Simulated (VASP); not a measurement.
# B3N4 in VASP: further runs

The runs below take B3N4 through single point, with PBE+D3(BJ).

Everything below comes from runs of VASP 6.6.1. Logs are shortened: lines on timing, memory, paths and dates and some standing lists are left out, and cuts for length are marked.

## (1) The cell of the first run

The cell holds a slab with vacuum, 14 atoms: a = 5.011 Å, b = 3.601 Å, c = 23.441 Å, α = 90.00°, β = 90.00°, γ = 110.36°.

## (2) Single point, PBE+D3(BJ)

INCAR

```
ALGO = Normal
DIPOL = 0.5 0.5 0.315
EDIFF = 1E-7
ENCUT = 520
GGA = PE
IDIPOL = 3
ISIF = 2
ISMEAR = 0
IVDW = 12
LASPH = True
LCHARG = True
LDIPOL = True
LELF = True
LREAL = False
LVACPOTAV = True
LVHAR = True
LWAVE = False
NBANDS = 42
NELM = 80
PREC = Accurate
SIGMA = 0.05
```

KPOINTS

```
k-points
0
Gamma
  6 8 1
```

POSCAR

```
B3N4
1.0
    5.0107822389      0.0000000000      0.0000000000
   -1.2526955597      3.3759068817      0.0000000000
    0.0000000000      0.0000000000     23.4409409452
N B
8 6
Direct
    0.0225224603      0.0900898411      0.1706416141
    0.5225224603      0.0900898411      0.1706416141
    0.3069455752      0.2277823008      0.2610541488
    0.8069455752      0.2277823008      0.2610541488
    0.0866484587      0.3466275527      0.3533460338
    0.5866484587      0.3466275527      0.3533460338
    0.7187108248      0.3748772852      0.5264695207
    0.7187108248      0.3748772852      0.5733959646
    0.2842051402      0.1368205610      0.2007528062
    0.7842051402      0.1368205610      0.2007528062
    0.0673540684      0.2694189847      0.2895469474
    0.5673540684      0.2694189847      0.2895469474
    0.3437108248      0.3748772852      0.3814241487
    0.8437108248      0.3748772852      0.3814241487
```

Potentials or basis: VASP PAW PBE potentials, release 64 (N, B).

The run is started by

```
cat potpaw_PBE.64/N/POTCAR potpaw_PBE.64/B/POTCAR > POTCAR
mpirun -np 1 vasp_std > vasp.out
```

OUTCAR:

```text
EDIFF = 1E-7
   ENCUT = 520
   GGA = PE
   ISIF = 2
   ISMEAR = 0
   IVDW = 12
   LASPH = True
   LREAL = False
   NELM = 80
   PREC = Accurate
 IVDW          = 12

 ion  position               nearest neighbor table
   1  0.023  0.090  0.171-   9 1.45  10 1.45
   2  0.523  0.090  0.171-  10 1.45   9 1.45
   3  0.307  0.228  0.261-  12 1.43  11 1.43   9 1.45
   4  0.807  0.228  0.261-  11 1.43  12 1.43  10 1.45
   5  0.087  0.347  0.353-  13 1.42  14 1.42  11 1.52
   6  0.587  0.347  0.353-  14 1.42  13 1.42  12 1.52
   7  0.719  0.375  0.526-   8 1.10
   8  0.719  0.375  0.573-   7 1.10
   9  0.284  0.137  0.201-   3 1.45   1 1.45   2 1.45
  10  0.784  0.137  0.201-   4 1.45   2 1.45   1 1.45
  11  0.067  0.269  0.290-   4 1.43   3 1.43   5 1.52
  12  0.567  0.269  0.290-   3 1.43   4 1.43   6 1.52
  13  0.344  0.375  0.381-   5 1.42   6 1.42
  14  0.844  0.375  0.381-   6 1.42   5 1.42

  Warning from LATTYP: Monoclinic adjustment (A1->A3, A2->A1, A3->A2)!
  LATTYP: Found a simple monoclinic cell.
 ALAT       =     3.6008323259
 B/A-ratio  =     6.5098673928
 C/A-ratio  =     1.3915622238
 COS(beta)  =    -0.3478905559

  Lattice vectors:

 A1 = (  -1.2526955597,   3.3759068817,   0.0000000000)
 A2 = (   0.0000000000,   0.0000000000,  23.4409409452)
 A3 = (   5.0107822389,   0.0000000000,   0.0000000000)

Analysis of symmetry for initial positions (statically):
=====================================================================
 Subroutine PRICEL returns:
 Original cell was already a primitive cell.

 Routine SETGRP: Setting up the symmetry group for a
 simple monoclinic supercell.

 Subroutine GETGRP returns: Found  1 space group operations
 (whereof  1 operations were pure point group operations)
 out of a pool of  4 trial point group operations.

The static configuration has the point symmetry C_1 .

Analysis of symmetry for dynamics (positions and initial velocities):
=====================================================================
 Subroutine PRICEL returns:
 Original cell was already a primitive cell.

 Routine SETGRP: Setting up the symmetry group for a
 simple monoclinic supercell.

 Subroutine GETGRP returns: Found  1 space group operations
 (whereof  1 operations were pure point group operations)
 out of a pool of  4 trial point group operations.

The dynamic configuration has the point symmetry C_1 .

 Subroutine INISYM returns: Found  1 space group operations
 (whereof  1 operations are pure point group operations),
 and found     1 'primitive' translations

----------------------------------------------------------------------------------------

                                     Primitive cell

  volume of cell :     396.5254

  direct lattice vectors                    reciprocal lattice vectors
     5.010782239  0.000000000  0.000000000     0.199569638  0.074054175  0.000000000
    -1.252695560  3.375906882  0.000000000     0.000000000  0.296216701  0.000000000
     0.000000000  0.000000000 23.440940945     0.000000000  0.000000000  0.042660404

  length of vectors
     5.010782239  3.600832326 23.440940945     0.212866300  0.296216701  0.042660404

  position of ions in fractional coordinates (direct lattice)
     0.022522460  0.090089841  0.170641614
     0.522522460  0.090089841  0.170641614
     0.306945575  0.227782301  0.261054149
     0.806945575  0.227782301  0.261054149
     0.086648459  0.346627553  0.353346034
     0.586648459  0.346627553  0.353346034
     0.718710825  0.374877285  0.526469521
     0.718710825  0.374877285  0.573395965
     0.284205140  0.136820561  0.200752806
     0.784205140  0.136820561  0.200752806
     0.067354068  0.269418985  0.289546947
     0.567354068  0.269418985  0.289546947
     0.343710825  0.374877285  0.381424149
     0.843710825  0.374877285  0.381424149

  ion indices of the primitive-cell ions
   primitive index   ion index
                 1           1
                 2           2
                 3           3
                 4           4
                 5           5
                 6           6
                 7           7
                 8           8
                 9           9
                10          10
                11          11
                12          12
                13          13
                14          14

----------------------------------------------------------------------------------------

 KPOINTS: k-points

Automatic generation of k-mesh.
 Grid dimensions read from file:
 generate k-points for:    6    8    1

 Generating k-lattice:

  Cartesian coordinates                     Fractional coordinates (reciprocal lattice)
     0.033261606  0.012342363  0.000000000     0.166666667  0.000000000  0.000000000
     0.000000000  0.037027088  0.000000000     0.000000000  0.125000000  0.000000000
     0.000000000  0.000000000  0.042660404     0.000000000  0.000000000  1.000000000

  Length of vectors
     0.035477717  0.037027088  0.042660404

  Shift w.r.t. Gamma in fractional coordinates (k-lattice)
     0.000000000  0.000000000  0.000000000

 Subroutine IBZKPT returns following result:
 ===========================================

 Found     26 irreducible k-points:

 Following reciprocal coordinates:
            Coordinates               Weight
  0.000000  0.000000  0.000000      1.000000
  0.166667  0.000000  0.000000      2.000000
  0.333333  0.000000  0.000000      2.000000
  0.500000  0.000000  0.000000      1.000000
  0.000000  0.125000  0.000000      2.000000
  0.166667  0.125000  0.000000      2.000000
[... 16 lines left out ...]
  0.000000  0.500000  0.000000      1.000000
  0.166667  0.500000  0.000000      2.000000
 [... further k-points ...]
   k-points           NKPTS =     26   k-points in BZ     NKDIM =     26   number of bands    NBANDS=     42
   number of dos      NEDOS =    301   number of ions     NIONS =     14
   total plane-waves  NPLWV = 201600
   dimension x,y,z NGX =    40 NGY =   28 NGZ =  180
   dimension x,y,z NGXF=    80 NGYF=   56 NGZF=  360
   ions per type =               8   6
   NGX,Y,Z   is equivalent  to a cutoff of  13.27, 12.93, 12.77 a.u.
   NGXF,Y,Z  is equivalent  to a cutoff of  26.54, 25.85, 25.53 a.u.
 SYSTEM =  unknown system
   PREC   = accura    normal or accurate (medium, high low for compatibility)
   ISTART =      0    job   : 0-new  1-cont  2-samecut
   ICHARG =      2    charge: 1-file 2-atom 10-const
   ISPIN  =      1    spin polarized calculation?
   LNONCOLLINEAR =      F non collinear calculations
   LSORBIT =      F    spin-orbit coupling
   LASPH  =      T    aspherical Exc in radial PAW
   ENCUT  =  520.0 eV  38.22 Ry    6.18 a.u.   9.32  6.70 43.58*2*pi/ulx,y,z
   NELM   =     80;   NELMIN=  2; NELMDL= -5     # of ELM steps
   EDIFF  = 0.1E-06   stopping-criterion for ELM
   LREAL  =      F    real-space projection
   EDIFFG = 0.1E-05   stopping-criterion for IOM
   NSW    =      0    number of steps for IOM
   IBRION =     -1    ionic relax: 0-MD 1-quasi-New 2-CG
   NFREE  =      0    steps in history (QN), initial steepest desc. (CG)
   ISIF   =      2    stress and relaxation
   ISYM   =      2    0-nonsym 1-usesym 2-fastsym
   POTIM  = 0.5000    time-step for ionic-motion
   TEBEG  =    0.0;   TEEND  =   0.0 temperature during run
   PSTRESS=    0.0 pullay stress
   NELECT =      58.0000    total number of electrons
   NUPDOWN=      -1.0000    fix difference up-down
   EMIN   =  10.00;   EMAX   =-10.00  energy-range for DOS
   EFERMI =   0.00;   METHOD = LEGACY
   ISMEAR =     0;   SIGMA  =   0.05  broadening in eV -4-tet -1-fermi 0-gaus
   EFERMI_NEDOS =   21; number of points for ismear=-14 and -15
   IALGO  =     38    algorithm
   IMIX   =      4    mixing-type and parameters
     AMIX     =   0.40;   BMIX     =  1.00
     AMIX_MAG =   1.60;   BMIX_MAG =  1.00
  volume/ion in A,a.u.               =      28.32       191.13
  Fermi-wavevector in a.u.,A,eV,Ry     =   0.862569  1.630019 10.123077  0.744025
  Thomas-Fermi vector in A             =   1.980390
   LORBIT       =      0    0 simple, 1 ext, 2 COOP (PROOUT), +10 PAW based schemes
   GGA     = PE    functional components
   LHFCALC =     F    Hartree Fock is set to
   AEXX    =    0.0000 exact exchange contribution
   IVDW    =    12    specifies the selected vdW correction
   LEPSILON=     F    determine dielectric tensor
   LRPA    =     F    only Hartree local field effects (RPA)
 non-spin polarized calculation
 Gauss-broadening in eV      SIGMA  =   0.05
  energy-cutoff  :      520.00
  volume of cell :      396.53
 maximum number of plane-waves:     10722
 NGX is ok and might be reduce to    40

 dipolmoment           0.000000      0.000000      0.009501 electrons x Angstroem

 number of electron      58.0000003 magnetization

 dipolmoment           0.000000      0.000000     -0.328784 electrons x Angstroem

 Free energy of the ion-electron system (eV)
  ---------------------------------------------------
  ext. energy  EPLUGINS =         0.00000000
  ---------------------------------------------------
  free energy    TOTEN  =      -109.34278317 eV

  energy without entropy =     -109.32966371  energy(sigma->0) =     -109.33622344

 E-fermi :  -3.2697     XC(G=0):  -4.2874

 val. band max:       -3.2743118671   @ k =   0.3333   0.2500   0.0000
 cond. band min:      -3.2577071976   @ k =   0.0000   0.0000   0.0000
 fundamental gap:      0.0166046695
 Fermi energy:        -3.2696848250

 k-point     1 :       0.0000    0.0000    0.0000
  band No.  band energies     occupation
      1     -27.0001      2.00000
      2     -22.8153      2.00000
      3     -21.2603      2.00000
      4     -20.5690      2.00000
      5     -19.7691      2.00000
      6     -18.0196      2.00000
[... 1045 lines left out ...]
     40       4.0003      0.00000
     41       4.6319      0.00000

 [... further k-points ...]

 [bands above 41 left out]

------------------------ aborting loop because EDIFF is reached ----------------------------------------

 Edisp (eV)   -1.42298

 E8    (eV) :    -0.4314

  FORCE on cell =-STRESS in cart. coord.  units (eV):
  Direction    XX          YY          ZZ          XY          YZ          ZX
  --------------------------------------------------------------------------------------
  -------------------------------------------------------------------------------------
  Total      -3.65582    -0.81610     6.11135    -0.00122     0.93415    -0.01939
  in kB     -14.77151    -3.29750    24.69314    -0.00492     3.77446    -0.07835
  external pressure =        2.21 kB  Pullay stress =        0.00 kB

 VOLUME and BASIS-vectors are now :
 -----------------------------------------------------------------------------
  energy-cutoff  :      520.00
  volume of cell :      396.53
      direct lattice vectors                 reciprocal lattice vectors
     5.010782239  0.000000000  0.000000000     0.199569638  0.074054175  0.000000000
    -1.252695560  3.375906882  0.000000000     0.000000000  0.296216701  0.000000000
     0.000000000  0.000000000 23.440940945     0.000000000  0.000000000  0.042660404

 POSITION                                       TOTAL-FORCE (eV/Angst)
 -----------------------------------------------------------------------------------
      0.00000      0.30413      4.00000        -0.001266      0.243190      1.779361
      2.50539      0.30413      4.00000         0.000545      0.243023      1.774197
      1.25270      0.76897      6.11935        -0.000465      0.430621      2.162347
      3.75809      0.76897      6.11935         0.000122      0.429511      2.150691
     -0.00004      1.17018      8.28276        -0.035108     -0.014667     -0.086731
      2.50535      1.17018      8.28276         0.036641      0.026849      0.156480
      3.13170      1.26555     12.34094        -0.013753     -0.006397     -2.111309
      3.13170      1.26555     13.44094         0.005477      0.002712      2.156321
      1.25270      0.46189      4.70583        -0.000871     -0.680541     -3.950403
      3.75809      0.46189      4.70583         0.000821     -0.677079     -3.942605
     -0.00000      0.90953      6.78725        -0.015572     -0.004570     -0.014202
      2.50539      0.90953      6.78725         0.015718     -0.009934     -0.038604
      1.25265      1.26555      8.94094        -0.127257      0.005430      0.109305
      3.75804      1.26555      8.94094         0.134968      0.011853     -0.144847
 -----------------------------------------------------------------------------------
    total drift:                               -0.000080      0.000017      0.000984

  FREE ENERGIE OF THE ION-ELECTRON SYSTEM (eV)
  ---------------------------------------------------
  free  energy   TOTEN  =      -110.7657582978 eV

  energy  without entropy=     -110.7526388407  energy(sigma->0) =     -110.75919857

 vacuum level on the upper side and lower side of the slab         1.717         5.234
```

Run time: 46 min. Hardware: 1 thread of Intel Xeon 8259CL, shared host; peak memory 0.69 GiB.

What came out:

| Property | Result |
| --- | --- |
| Free energy | -110.7658 eV |
| Largest force | 4.009 eV/Å |
| Band gap on the k mesh | zero (bands 29 and 30 overlap by 0.41 eV) |
| Dispersion energy per atom | -0.102 eV |

Forces in eV/Å, atoms in the order of the input:
```
N   -0.001  0.243  1.779
N    0.001  0.243  1.774
N    0.000  0.431  2.162
N    0.000  0.430  2.151
N   -0.035 -0.015 -0.087
N    0.037  0.027  0.156
N   -0.014 -0.006 -2.111
N    0.005  0.003  2.156
B   -0.001 -0.681 -3.950
B    0.001 -0.677 -3.943
B   -0.016 -0.005 -0.014
B    0.016 -0.010 -0.039
B   -0.127  0.005  0.109
B    0.135  0.012 -0.145
```

Caveat: the standard files for N, O and F lose accuracy on very short bonds.

## (3) Single point, PBE+D3(BJ)

INCAR

```
ALGO     = Normal         # electronic algorithm
DIPOL    = 0.5 0.5 0.315
EDIFF    = 1E-6           # SCF threshold, eV
ENCUT    = 520            # plane-wave cutoff, eV
GGA      = PE             # functional
IDIPOL   = 3            
ISIF     = 2              # what is computed and relaxed
ISMEAR   = 0              # smearing method
IVDW     = 12             # dispersion correction
LASPH    = T              # aspherical terms in the spheres
LCHARG   = F              # write CHGCAR
LDIPOL   = T            
LREAL    = F              # projectors in reciprocal space
LWAVE    = F              # write WAVECAR
NBANDS   = 42             # bands
NELM     = 100            # most SCF steps
PREC     = Accurate       # precision mode
SIGMA    = 0.05           # smearing width, eV
```

KPOINTS is that of step 2.

Edit POSCAR of step 2 so:

```diff
@@ -14,4 +14,4 @@
     0.5866484587      0.3466275527      0.3533460338
-    0.7187108248      0.3748772852      0.5264695207
-    0.7187108248      0.3748772852      0.5733959646
+    0.5937108248      1.1248772852      0.5264695207
+    0.5937108248      1.1248772852      0.5733959646
     0.2842051402      0.1368205610      0.2007528062
```

Potentials or basis: VASP PAW PBE potentials, release 64 (N, B).

The run is started by

```
cat potpaw_PBE.64/N/POTCAR potpaw_PBE.64/B/POTCAR > POTCAR
mpirun -np 1 vasp_std > vasp.out
```

Run time: 38 min. Hardware: 1 thread of Intel Xeon 8259CL, shared host; peak memory 0.67 GiB.

It converged, with:

- Free energy: -110.7764 eV
- Largest force: 4.013 eV/Å
- Band gap on the k mesh: zero (bands 29 and 30 overlap by 0.42 eV)
- Dispersion energy per atom: -0.102 eV

Forces in eV/Å, atoms in the order of the input:
```
N    0.003  0.247  1.790
N   -0.003  0.245  1.775
N    0.000  0.428  2.155
N    0.000  0.429  2.153
N   -0.006 -0.010 -0.093
N    0.007  0.010  0.139
N   -0.004 -0.021 -2.140
N    0.002  0.009  2.158
B    0.001 -0.680 -3.947
B   -0.001 -0.681 -3.955
B   -0.002 -0.001 -0.010
B    0.002 -0.015 -0.036
B   -0.122 -0.009  0.036
B    0.125  0.049 -0.024
```

Levels at points of the mesh, in eV from the Fermi level:
```
           k point  band 27  band 28  band 29  band 30  band 31  band 32
(0.00, 0.00, 0.00)    -0.82    -0.54     0.01     0.20     0.37     1.46
(0.50, 0.00, 0.00)    -0.74    -0.36    -0.26    -0.21    -0.20     2.60
(0.00, 0.50, 0.00)    -0.54    -0.25     0.21     0.37     0.53     1.46
(0.50, 0.50, 0.00)    -1.56    -0.16    -0.16     0.22     0.26     2.39
```

Caveat: the standard files for N, O and F lose accuracy on very short bonds.

## (4) Single point, PBE+D3(BJ)

INCAR

```
SYSTEM = B3N4
ALGO = Normal
DIPOL = 0.5 0.5 0.315
EDIFF = 1E-7
ENCUT = 520
GGA = PE
IDIPOL = 3
ISIF = 2
ISMEAR = 0
IVDW = 12
LASPH = .TRUE.
LCHARG = .FALSE.
LDIPOL = .TRUE.
LREAL = .FALSE.
LWAVE = .FALSE.
NBANDS = 42
NELM = 100
PREC = Accurate
SIGMA = 0.05
```

KPOINTS

```
k-points
0
G
  6 8 1
  0 0 0
```

Edit POSCAR of step 3 so:

```diff
@@ -14,4 +14,4 @@
     0.5866484587      0.3466275527      0.3533460338
-    0.5937108248      1.1248772852      0.5264695207
-    0.5937108248      1.1248772852      0.5733959646
+    0.7187108248      0.8748772852      0.5264695207
+    0.7187108248      0.8748772852      0.5733959646
     0.2842051402      0.1368205610      0.2007528062
```

The run is started by

```
cat potpaw_PBE.64/N/POTCAR potpaw_PBE.64/B/POTCAR > POTCAR
mpirun -np 1 vasp_std > vasp.out
```

Run time: 40 min. Hardware: 1 thread of Intel Xeon 8259CL, shared host; peak memory 0.66 GiB.

Results (log left out):

| Property | Result |
| --- | --- |
| Free energy | -110.7809 eV |
| Largest force | 4.022 eV/Å |
| Band gap on the k mesh | zero (bands 29 and 30 overlap by 0.43 eV) |
| Dispersion energy per atom | -0.102 eV |

Forces in eV/Å, atoms in the order of the input:
```
N   -0.006  0.248  1.794
N    0.006  0.245  1.780
N    0.000  0.428  2.154
N   -0.001  0.427  2.148
N   -0.020 -0.014 -0.052
N    0.020  0.020  0.065
N    0.000  0.003 -2.149
N    0.000 -0.001  2.155
B    0.002 -0.683 -3.964
B   -0.002 -0.678 -3.943
B   -0.010 -0.008 -0.012
B    0.010 -0.006 -0.031
B   -0.064 -0.019  0.084
B    0.065  0.039 -0.028
```

Levels at points of the mesh, in eV from the Fermi level:
| k point | band 26 | band 27 | band 28 | band 29 | band 30 | band 31 | band 32 | band 33 |
| --- | --- | --- | --- | --- | --- | --- | --- | --- |
| (0.00, 0.00, 0.00) | -1.55 | -0.82 | -0.54 | 0.01 | 0.22 | 0.37 | 1.46 | 2.87 |
| (0.50, 0.00, 0.00) | -0.74 | -0.74 | -0.35 | -0.26 | -0.21 | -0.20 | 2.63 | 3.27 |
| (0.00, 0.50, 0.00) | -2.09 | -0.54 | -0.26 | 0.22 | 0.37 | 0.51 | 1.46 | 2.45 |
| (0.50, 0.50, 0.00) | -1.56 | -1.56 | -0.16 | -0.16 | 0.21 | 0.26 | 2.45 | 2.81 |

Caveat: the standard files for N, O and F lose accuracy on very short bonds.

## (5) Overview

```csv
cell,gap on the mesh (eV),largest force (eV/Å)
"as given, atomic positions A",none,4.01
"as given, atomic positions B",none,4.01
"as given, atomic positions C",none,4.02
```

Alike in all rows: task single point; level PBE+D3(BJ); potentials or basis VASP PAW PBE potentials, release 64 (N, B); no spin polarisation; k mesh 6 × 8 × 1; cutoff (eV) 520; smearing gaussian 0.05 eV.

Caveats: the standard files for N, O and F lose accuracy on very short bonds.

Total energies depend on the potentials used, so only differences within one code and one set of settings carry meaning.
